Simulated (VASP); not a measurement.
A run of VASP 6.6.1 is set up as follows.

Contents of POSCAR:

```
CoSi2
1.0
    0.0000000000      2.6573711548      2.6573711548
    2.6573711548      0.0000000000      2.6573711548
    2.6573711548      2.6573711548      0.0000000000
Co Si
1 2
Direct
    0.0000000000      0.0000000000      0.0000000000
    0.2500000000      0.2500000000      0.2500000000
    0.7500000000      0.7500000000      0.7500000000
```

The input INCAR.step1:

```
PREC = Accurate
ENCUT = 520
ISMEAR = 0
SIGMA = 0.05
LREAL = False
LASPH = True
NELM = 80
NBANDS = 16
GGA = PE
ALGO = Normal
EDIFF = 1E-4
LWAVE = True
LCHARG = False
```

File INCAR.step2:

```
PREC = Accurate
ENCUT = 520
EDIFF = 1E-6
ISMEAR = 0
SIGMA = 0.05
LREAL = False
LASPH = True
NELM = 80
ALGO = Normal
ISIF = 2
LWAVE = False
LCHARG = False
METAGGA = R2SCAN
LMIXTAU = True
NBANDS = 16
ISTART = 1
```

Contents of KPOINTS:

```
Automatic mesh
0
Gamma
  14 14 14
```

Potentials or basis: VASP PAW PBE potentials, release 64 (Co, Si).

Command:

```sh
$ cat potpaw_PBE.64/Co/POTCAR potpaw_PBE.64/Si/POTCAR > POTCAR
$ cp INCAR.step1 INCAR
$ mpirun -np 1 vasp_std > vasp.out
$ cp INCAR.step2 INCAR
$ mpirun -np 1 vasp_std > vasp.out
```

Problem. Estimate the pressure.

Solution. -0.1 GPa.

Problem. Estimate the band gap on the k mesh.

Solution. Zero (an odd number of electrons rules out a gap without spin polarisation).

Caveat: the PAW data sets were made with another functional, which shifts forces and pressure a little; an odd number of electrons without spin polarisation forces a metal; a magnetic or distorted state may lie lower. Spin polarisation is off, so any magnetic state and its effect on volume and gap are missing.

Timing: the r2SCAN single point behind this (3 atoms in its input) took 2.3 min of wall time on one MPI rank of AMD EPYC 9R45 (Zen 5). The host was shared with other jobs, which can slow a run.
